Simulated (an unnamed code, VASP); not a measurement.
# Two plane-wave programs on AlN

```
Al N
1.0
     0.04615    2.00445    2.00445
     2.00445    0.04615    2.00445
     2.00445    2.00445    0.04615
Al N
1 1
Cartesian
  0.0000 0.0000 0.0000
  2.0275 2.0275 2.0275
```

Change from the starting cell: epitaxial_111 strain -3.0%.

Alike in both runs: task single point; functional HSE06; k mesh 8 × 8 × 8; no spin polarisation.

```csv
,VASP,unnamed code
version,VASP 6.6.1,unnamed code
potentials or method,"VASP PAW PBE potentials, release 64 (Al, N)","plane waves, PAW"
plane-wave cutoff (eV),520,420
occupations,"gaussian, width 0.01 eV",fixed
valence electrons in the cell,8,8
```

VASP gave:

* gap on the k mesh at the Fermi level (eV): 5.99
* pressure (GPa): 16.0
* traceless stress, the component that is largest in VASP (GPa): -8.61

Problem. Estimate the unnamed code's values.

Solution. gap on the k mesh at the Fermi level (eV): 5.98; pressure (GPa): 15.9; traceless stress, the component that is largest in VASP (GPa): -8.61.

The unnamed code's warnings: stress exchange threshold loose, stress scf threshold loose.

How long it took:

- unnamed code: 34 s of wall time on 1 NVIDIA H100 GPU, with 2 threads of an AMD EPYC 7R13 (Zen 3).

Each time is that of a single run on a host shared with other jobs, which can slow it. A run may also have computed things that aren't shown. The unnamed code was a development build. These times show the scale of the cost.
